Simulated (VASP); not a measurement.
A run of VASP 6.6.1:

The input INCAR:

```
  PREC = Accurate
  ENCUT = 500
  EDIFF = 1E-6
  ISMEAR = -1
  SIGMA = 0.05
  LREAL = False
  LASPH = True
  NELM = 120
  ALGO = Normal
  ISIF = 2
  LWAVE = False
  LCHARG = True
  GGA = CA
  LELF = True
  LVHAR = True
  NBANDS = 16
  GGA_COMPAT = False
```

KPOINTS

```
regular mesh
0
Gamma
  8 8 5
```

The input POSCAR:

```
Te
1.0
    4.3195080000      0.0000000000      0.0000000000
   -2.1597540000      3.7408040000      0.0000000000
    0.0000000000      0.0000000000      5.9442510000
Te
3
Direct
    0.2848580000      0.0000000000      0.3333330000
    0.0000000000      0.2848580000      0.6666670000
    0.7151420000      0.7151420000      0.0000000000
```

Potentials or basis: VASP PAW LDA potentials, release 64 (Te).

Command:

```sh
$ cat potpaw_LDA.64/Te/POTCAR > POTCAR
$ mpirun -np 1 vasp_std > vasp.out
```

Hardware: 1 thread of Intel Xeon 8481C (shared host).

**Question.** Estimate the wall time of this run.

**Answer.** Wall time 18 s on 1 thread of Intel Xeon 8481C (shared host), peak memory 0.2 GiB. Counts: scf iterations 11, k points 40.
